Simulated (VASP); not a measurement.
Crystal: TmI4.

```
CELL_PARAMETERS angstrom
6.03522 0.00000 0.00000
-3.01761 5.22666 0.00000
0.00000 0.00000 6.63543
ATOMIC_POSITIONS crystal
Tm 0.00000 0.00000 0.00000
I 0.33333 0.66667 0.27854
I 0.66667 0.33333 0.27854
I 0.66667 0.33333 0.72146
I 0.33333 0.66667 0.72146
```

The cell was generated, and may not be a known phase.

- Program: VASP 6.6.1
- Task: relaxation of cell and atoms
- Functional: PBE
- Potentials or basis: VASP PAW PBE potentials, release 64 (Tm_3, I), 4f in core
- Cutoff: 500 eV
- k mesh: 3 × 3 × 3
- Occupations: gaussian, width 0.2 eV
- Spin: no spin polarisation

At the start: pressure 0.3 GPa; volume 41.86 Å³/atom.

Problem. How do energy, volume and symmetry change on relaxing?

Solution. Over 10 steps the energy falls by 342.5 meV/atom and the volume is 43.59 Å³/atom (+4.1 %); space group P6/mmm (No. 191, to 0.1 Å) before and after.

The path:
```
step  energy change (eV)  largest force (eV/Å)  pressure (GPa)  volume (Å³)
   1              0.0000                2.1199            0.28       209.31
   2             -0.7242                1.0471           -1.22       211.37
   3             -1.1448                0.3318           -1.63       213.33
   4             -1.2607                0.8265           -0.03       216.39
   5             -1.3089                0.5203           -0.73       215.61
   6             -1.6704                0.1515            1.37       206.61
   7             -1.6763                0.1941            1.12       207.37
   8             -1.7044                0.1769           -0.16       219.43
   9             -1.7110                0.0726            0.20       215.57
  10             -1.7126                0.0256           -0.14       217.93
```

Final structure:
```xyz
5
Lattice="5.5642 0.0000 0.0000 -2.7821 4.8187 0.0000 0.0000 0.0000 8.1279" Properties=species:S:1:pos:R:3 pbc="T T T"
Tm    5.5642    0.0000    0.0000
I     0.0000    3.2125    1.7990
I     2.7821    1.6062    1.7990
I     2.7821    1.6062    6.3289
I     0.0000    3.2125    6.3289
```

Caveat: the k points lie up to 0.43 Å⁻¹ apart in the final cell, too coarse for converged energies and pressures of a metal; a cell axis changed by over 15 % at a fixed basis, so the end point is rough; this functional lacks dispersion, which binds layers or chains, so the pressure and a relaxed spacing across them are unreliable; an odd number of electrons without spin polarisation forces a metal; a magnetic or distorted state may lie lower; the run has no spin polarisation.

The PBE cell relaxation behind this (5 atoms in its input) needed 2.9 min on one MPI rank of Intel Xeon 6975P-C (Granite Rapids). The command was `mpirun -np 1 vasp_std > vasp.out`. The host was shared with other jobs.
